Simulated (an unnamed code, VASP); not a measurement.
## SrTiO3: VASP beside the unnamed code

File INCAR:

```
SYSTEM = SrTiO3
PREC = Accurate
ENCUT = 520
EDIFF = 1E-7
ISMEAR = 0
SIGMA = 0.02
LREAL = .FALSE.
LASPH = .TRUE.
NELM = 120
ALGO = Normal
ISIF = 2
LWAVE = .FALSE.
LCHARG = .FALSE.
GGA = PE
IBRION = 2
NSW = 80
EDIFFG = -0.005
GGA_COMPAT = .FALSE.
NELMIN = 4
```

File KPOINTS:

```
regular mesh
0
G
  8 8 8
  0 0 0
```

File POSCAR:

```
SrTiO3
1.0
    3.9364226081      0.0000000000      0.0000000000
    0.0000000000      3.9364226081      0.0000000000
    0.0000000000      0.0000000000      3.9364226081
Sr Ti O
1 1 3
Direct
    0.0000000000      0.0000000000      0.0000000000
    0.5000000000      0.5000000000      0.5000000000
    0.5000000000      0.5000000000      0.0000000000
    0.5000000000      0.0000000000      0.5000000000
    0.0000000000      0.5000000000      0.5000000000
```

Input for the unnamed code:

```yaml
crystal:
  lattice:
    - [3.9364226081, 0.0, 0.0]
    - [0.0, 3.9364226081, 0.0]
    - [0.0, 0.0, 3.9364226081]
  atoms:
    - { symbol: Sr, position: [0.0, 0.0, 0.0] }
    - { symbol: Ti, position: [0.5, 0.5, 0.5] }
    - { symbol: O, position: [0.5, 0.5, 0.0] }
    - { symbol: O, position: [0.5, 0.0, 0.5] }
    - { symbol: O, position: [0.0, 0.5, 0.5] }
basis:
  ecutwfc: 420
kpoints:
  mp_grid: { grid: [8, 8, 8] }
hamiltonian:
  xc: pbe
  pseudopotentials: { kind: paw }
scf:
  occupations: { method: gaussian, width: 0.02 }
output:
  forces: true
  stress: true
  eigenvalues: true
relax:
  adjacent_minimum: "off"
  f_tol: 0.005
  max_steps: 60
```

Alike in both runs: task relaxation of the atoms; functional PBE; k mesh 8 × 8 × 8; occupations gaussian, width 0.02 eV; no spin polarisation.

```csv
,VASP,unnamed code
version,VASP 6.6.1,unnamed code
potentials or method,"VASP PAW PBE potentials, release 64 (Sr_sv, Ti_sv, O)","scalar-relativistic, plane waves, PAW"
plane-wave cutoff (eV),520,420
valence electrons in the cell,40,40
```

```csv
,VASP,unnamed code,unnamed code less VASP
"gap on the k mesh at the Fermi level, each at its own relaxed structure (eV)",1.81,1.84,+0.031
```

The unnamed code's warnings: stress scf threshold loose.

Noted on VASP's run: the relaxation stopped at its first step, so nothing moved.

How long it took:

- unnamed code: 0.85 s of wall time on 4 threads of an Intel Xeon Platinum 8488C (Sapphire Rapids), started by `dft run input.yaml --threads 4 --pin off --max-ram 10240MiB --backend cpu --events-out ev --progress --plain --runs-dir out`.

Each run was timed once on a host shared with other jobs, which can slow it. The unnamed code's time covers its whole relaxation. The unnamed code was a development build.
